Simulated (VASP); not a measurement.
Here is a VASP 6.6.1 calculation.

The input INCAR:

```
PREC = Accurate ; ENCUT = 690
EDIFF = 1E-6 ; ISMEAR = -1
SIGMA = 0.05 ; LREAL = F
LASPH = T ; NELM = 120
ALGO = Normal ; ISIF = 2
LWAVE = F ; LCHARG = T
GGA = CA ; LELF = T
LVHAR = T ; NBANDS = 22
GGA_COMPAT = F
```

File KPOINTS:

```
Automatic mesh
0
Gamma
  14 14 8
```

The input POSCAR:

```
CoMo
1.0
    2.7391149048      0.0000000000      0.0000000000
   -1.3695574524      2.3721430914      0.0000000000
    0.0000000000      0.0000000000      4.2522140935
Co Mo
1 1
Direct
    0.6666666667      0.3333333333      0.5000000000
    0.3333333333      0.6666666667      0.0000000000
```

Potentials or basis: VASP PAW LDA potentials, release 64 (Co_sv, Mo_sv).

Launch:

```sh
$ cat potpaw_LDA.64/Co_sv/POTCAR potpaw_LDA.64/Mo_sv/POTCAR > POTCAR
$ mpirun -np 1 vasp_std > vasp.out
```

(1) What does it give for the band gap on the k mesh?

(2) What does it give for the pressure?

Answers

(1) zero (an odd number of electrons rules out a gap without spin polarisation).

(2) -22.7 GPa.

Caveat: the cell stands under tension; the run has no spin polarisation.

Cost: the LDA single point behind this (2 atoms in its input) took 47 s of wall time on one MPI rank of Intel Xeon 6975P-C (Granite Rapids). The host was shared with other jobs, which can slow a run.
